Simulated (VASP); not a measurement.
Input of a VASP 6.6.1 run:

INCAR

```
SYSTEM = BaB2Ir2
ALGO = Normal
EDIFF = 1E-6
ENCUT = 520
GGA = PS
GGA_COMPAT = .False.
ISIF = 2
ISMEAR = 0
KPAR = 2
LASPH = .True.
LCHARG = .True.
LMAXMIX = 4
LORBIT = 11
LORBMOM = .True.
LREAL = .False.
LSORBIT = .True.
LVHAR = .True.
LWAVE = .False.
MAGMOM = 0 0 0 0 0 0 0 0 0 0 0 0 0 0 0
NBANDS = 49
NELM = 150
PREC = Accurate
SIGMA = 0.05
```

The input KPOINTS:

```
k-points
0
Gamma
  10 10 10
  0 0 0
```

POSCAR

```
BaB2Ir2
1.0
   -1.9639073382      1.9639073382      5.7243878842
    1.9639073382     -1.9639073382      5.7243878842
    1.9639073382      1.9639073382     -5.7243878842
Ba B Ir
1 2 2
Direct
    0.0000000000      0.0000000000      0.0000000000
    0.3180228883      0.3180228883      0.0000000000
    0.6819771117      0.6819771117      0.0000000000
    0.7500000000      0.2500000000      0.5000000000
    0.2500000000      0.7500000000      0.5000000000
```

Potentials or basis: VASP PAW PBE potentials, release 64 (Ba_sv, B, Ir).

Run with:

```sh
$ cat potpaw_PBE.64/Ba_sv/POTCAR potpaw_PBE.64/B/POTCAR potpaw_PBE.64/Ir/POTCAR > POTCAR
$ mpirun -np 2 vasp_ncl > vasp.out
```

(1) Predict the largest force.

(2) Estimate the net moment.

(3) Estimate the pressure.

Results:

(1) 0.157 eV/Å.

(2) 0.00 μB per cell.

(3) -1.0 GPa.

Caveat: the PAW data sets were made with another functional, which shifts forces and pressure a little.

Run time: the PBEsol single point with spin-orbit coupling behind this (5 atoms in its input) took 9 min of wall time on 2 MPI ranks of AMD EPYC 9R45 (Zen 5). The host was shared with other jobs.
